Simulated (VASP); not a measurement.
**MgO: single point with PBEsol**

Crystal: MgO.

```
Mg O
1.0
     0.00000    2.10711    2.10711
     2.10711    0.00000    2.10711
     2.10711    2.10711    0.00000
Mg O
1 1
Direct
  0.00000 0.00000 0.00000
  0.50000 0.50000 0.50000
```

```
Program             : VASP 6.6.1
Task                : single point
Functional          : PBEsol
Potentials or basis : VASP PAW PBE potentials, release 64 (Mg, O)
Cutoff              : 600 eV
k mesh              : 12 × 12 × 12
Occupations         : gaussian, width 0.01 eV
Spin                : no spin polarisation
```

* Pressure: -0.7 GPa
* Band gap on the k mesh: 4.62 eV

Levels at points of the mesh, in eV from the valence-band top:
| k point | band 1 | band 2 | band 3 | band 4 | band 5 | band 6 | band 7 | band 8 |
| --- | --- | --- | --- | --- | --- | --- | --- | --- |
| (0.00, 0.00, 0.00) | -17.20 | 0.00 | 0.00 | 0.00 | 4.62 | 15.63 | 15.63 | 15.63 |
| (0.50, 0.00, 0.00) | -15.89 | -4.67 | -0.66 | -0.66 | 7.74 | 12.49 | 16.16 | 16.16 |
| (0.50, 0.50, 0.00) | -15.62 | -4.14 | -1.36 | -1.36 | 8.92 | 9.86 | 12.96 | 18.82 |

Run time: 10 s on 1 thread of Intel Xeon 8481C (shared host), peak memory 0.15 GiB.

Caveat: the PAW data sets were made with another functional, which shifts forces and pressure a little. A k mesh can miss the band edges.
